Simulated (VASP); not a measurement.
# BaZnSbF (P4/nmm) in VASP: further runs, part 2 of 2

VASP 6.6.1.

### Step 4. Single point, r2SCAN

This run uses another cell than the first one, of 24.20 Å³/atom.

POSCAR reads:

```
BaZnSbF
1.0
    4.4496806020      0.0000000000      0.0000000000
    0.0000000000      4.4496806020      0.0000000000
    0.0000000000      0.0000000000      9.7786158972
Ba Zn Sb F
2 2 2 2
Direct
    0.0000000000      0.5000000000      0.3508063635
    0.5000000000      0.0000000000      0.6491936365
    0.5000000000      0.5000000000      0.0000000000
    0.0000000000      0.0000000000      0.0000000000
    0.5000000000      0.0000000000      0.1649823514
    0.0000000000      0.5000000000      0.8350176486
    0.5000000000      0.5000000000      0.5000000000
    0.0000000000      0.0000000000      0.5000000000
```

INCAR.step1 reads:

```
ALGO = Normal ; EDIFF = 1E-4
ENCUT = 520 ; GGA = PE
ISMEAR = -1 ; LASPH = T
LCHARG = F ; LREAL = F
LWAVE = T ; NBANDS = 44
NELM = 80 ; PREC = Accurate
SIGMA = 0.1
```

INCAR.step2 reads:

```
ALGO = Normal ; EDIFF = 1E-6
ENCUT = 520 ; ISIF = 2
ISMEAR = -1 ; ISTART = 1
LASPH = T ; LCHARG = F
LMIXTAU = T ; LREAL = F
LWAVE = F ; METAGGA = R2SCAN
NBANDS = 44 ; NELM = 80
PREC = Accurate ; SIGMA = 0.1
```

KPOINTS reads:

```
k-points
0
Gamma
  7 7 4
```

Potentials or basis: VASP PAW PBE potentials, release 64 (Ba_sv, Zn, Sb, F).

The run is started by

```
cat potpaw_PBE.64/Ba_sv/POTCAR potpaw_PBE.64/Zn/POTCAR potpaw_PBE.64/Sb/POTCAR potpaw_PBE.64/F/POTCAR > POTCAR
cp INCAR.step1 INCAR
mpirun -np 1 vasp_std > vasp.out
cp INCAR.step2 INCAR
mpirun -np 1 vasp_std > vasp.out
```

OUTCAR:

```text
EDIFF = 1E-6
   ENCUT = 520
   ISIF = 2
   ISMEAR = -1
   ISTART = 1
   LASPH = T
   LREAL = F
   METAGGA = R2SCAN
   NELM = 80
   PREC = Accurate

 ion  position               nearest neighbor table
   1  0.000  0.500  0.351-   7 2.66   8 2.66   8 2.66   7 2.66   5 3.63   5 3.63   5 3.63   5 3.63
                             2 4.29   2 4.29   2 4.29   2 4.29
   2  0.500  0.000  0.649-   7 2.66   8 2.66   7 2.66   8 2.66   6 3.63   6 3.63   6 3.63   6 3.63
                             1 4.29   1 4.29   1 4.29   1 4.29
   3  0.500  0.500  0.000-   5 2.75   6 2.75   5 2.75   6 2.75
   4  0.000  0.000  0.000-   5 2.75   6 2.75   6 2.75   5 2.75
   5  0.500  0.000  0.165-   3 2.75   4 2.75   3 2.75   4 2.75   1 3.63   1 3.63   1 3.63   1 3.63

   6  0.000  0.500  0.835-   3 2.75   4 2.75   4 2.75   3 2.75   2 3.63   2 3.63   2 3.63   2 3.63

   7  0.500  0.500  0.500-   1 2.66   2 2.66   2 2.66   1 2.66
   8  0.000  0.000  0.500-   1 2.66   2 2.66   1 2.66   2 2.66

  LATTYP: Found a simple tetragonal cell.
 ALAT       =     4.4496806020
 C/A-ratio  =     2.1975995070

  Lattice vectors:

 A1 = (   4.4496806020,   0.0000000000,   0.0000000000)
[... 199 lines left out ...]
  band No.  band energies     occupation
      1     -25.1335      2.00000
      2     -24.9277      2.00000
      3     -21.6365      2.00000
      4     -21.6070      2.00000
      5      -9.8736      2.00000
      6      -9.8736      2.00000
[... 1117 lines left out ...]
     43       8.5128      0.00000
     44       8.8590      0.00000

 [... further k-points ...]

------------------------ aborting loop because EDIFF is reached ----------------------------------------

  FORCE on cell =-STRESS in cart. coord.  units (eV):
  Direction    XX          YY          ZZ          XY          YZ          ZX
  --------------------------------------------------------------------------------------
  -------------------------------------------------------------------------------------
  Total        0.7624242      0.7624242      0.6273856      0.0000000      0.0000000     -0.0000000
  in kB        6.3091693      6.3091693      5.1917058      0.0000000      0.0000000     -0.0000000
  external PRESSURE =       5.9366815 kB  Pullay stress =       0.0000000 kB

 VOLUME and BASIS-vectors are now :
 -----------------------------------------------------------------------------
  energy-cutoff  :      520.00
  volume of cell :      193.61
      direct lattice vectors                 reciprocal lattice vectors
     4.449680602  0.000000000  0.000000000     0.224735231  0.000000000  0.000000000
     0.000000000  4.449680602  0.000000000     0.000000000  0.224735231  0.000000000
     0.000000000  0.000000000  9.778615897     0.000000000  0.000000000  0.102263962

 POSITION                                       TOTAL-FORCE (eV/Angst)
 -----------------------------------------------------------------------------------
      0.00000      2.22484      3.43040        -0.000000      0.000000     -0.099987
      2.22484      0.00000      6.34822        -0.000000     -0.000000      0.099987
      2.22484      2.22484      0.00000        -0.000000     -0.000000     -0.000000
      0.00000      0.00000      0.00000        -0.000000      0.000000     -0.000000
      2.22484      0.00000      1.61330         0.000000      0.000000     -0.009262
      0.00000      2.22484      8.16532        -0.000000     -0.000000      0.009262
      2.22484      2.22484      4.88931        -0.000000     -0.000000     -0.000000
      0.00000      0.00000      4.88931        -0.000000      0.000000     -0.000000
 -----------------------------------------------------------------------------------
    total drift:                                0.000000      0.000000      0.000000

  FREE ENERGIE OF THE ION-ELECTRON SYSTEM (eV)
  ---------------------------------------------------
  free  energy   TOTEN  =      -144.1241994727 eV

  energy  without entropy=     -144.1097770864  energy(sigma->0) =     -144.11698828
```

OSZICAR.step1:

```text
N       E                     dE             d eps       ncg     rms          rms(c)
DAV:   1     0.670515746818E+03    0.67052E+03   -0.29651E+04  2640   0.155E+03
DAV:   2     0.548578692517E+02   -0.61566E+03   -0.58453E+03  2908   0.384E+02
DAV:   3    -0.304327988411E+02   -0.85291E+02   -0.84522E+02  2948   0.156E+02
DAV:   4    -0.349017279213E+02   -0.44689E+01   -0.44517E+01  3744   0.303E+01
DAV:   5    -0.350136274138E+02   -0.11190E+00   -0.11182E+00  3692   0.474E+00    0.108E+01
DAV:   6    -0.321698547826E+02    0.28438E+01   -0.11150E+01  3508   0.328E+01    0.616E+00
DAV:   7    -0.322099467815E+02   -0.40092E-01   -0.18997E+00  3180   0.764E+00    0.355E+00
DAV:   8    -0.321954839462E+02    0.14463E-01   -0.24899E-01  3292   0.248E+00    0.101E+00
DAV:   9    -0.321904764739E+02    0.50075E-02   -0.56422E-02  3520   0.119E+00    0.226E-01
DAV:  10    -0.321926807051E+02   -0.22042E-02   -0.10228E-02  3120   0.560E-01    0.128E-01
DAV:  11    -0.321929697123E+02   -0.28901E-03   -0.19460E-03  3504   0.252E-01    0.482E-02
DAV:  12    -0.321931309257E+02   -0.16121E-03   -0.45676E-04  2756   0.983E-02    0.117E-02
DAV:  13    -0.321931363252E+02   -0.53994E-05   -0.23465E-05  1796   0.240E-02
   1 F= -.32193136E+02 E0= -.32182359E+02  d E =-.215540E-01
```

Run time: 18 min. Hardware: 1 thread of Intel Xeon 8481C, shared host; peak memory 0.52 GiB.

Results:

```yaml
Free_energy: -144.1242 eV
Pressure: 0.6 GPa
Largest_force: 0.100 eV/Å
Band_gap_on_the_k_mesh: zero (bands 34 and 35 overlap by 0.01 eV)
```

Forces in eV/Å, atoms in the order of the input:
```
Ba   0.000  0.000 -0.100
Ba   0.000  0.000  0.100
Zn   0.000  0.000  0.000
Zn   0.000  0.000  0.000
Sb   0.000  0.000 -0.009
Sb   0.000  0.000  0.009
F    0.000  0.000  0.000
F    0.000  0.000  0.000
```

Stress tensor (GPa, compression positive):
```
0.63 0.00 0.00
0.00 0.63 0.00
0.00 0.00 0.52
```

Caveat: semilocal functionals underestimate gaps, and a narrow one can read as zero; the PAW data sets were made with another functional, which shifts forces and pressure a little; spin-orbit coupling is left out, which moves the levels of the heavy elements.

### Step 5. The runs side by side

```csv
task,level,cell,k mesh,cutoff (eV),gap on the mesh (eV),pressure (GPa),largest force (eV/Å)
relaxation of cell and atoms,PBEsol,"relaxed from a = 4.438, b = 4.438, c = 9.779 Å, 8 atoms, atomic positions A",7 × 7 × 4,600,none,0.0,0.01
single point,r2SCAN,"a = 4.450, b = 4.450, c = 9.779 Å, 8 atoms, atomic positions B",8 × 8 × 4,520,none,0.6,0.10
single point,r2SCAN,"a = 4.450, b = 4.450, c = 9.779 Å, 8 atoms, atomic positions B",7 × 7 × 4,520,none,0.6,0.10
```

Alike in all rows: potentials or basis VASP PAW PBE potentials, release 64 (Ba_sv, Zn, Sb, F); no spin polarisation; smearing fermi-dirac 0.1 eV.

Caveats: semilocal functionals underestimate gaps, and a narrow one can read as zero; the PAW data sets were made with another functional, which shifts forces and pressure a little; spin-orbit coupling is left out, which moves the levels of the heavy elements.

Absolute energies hang on the potentials; compare differences alone.
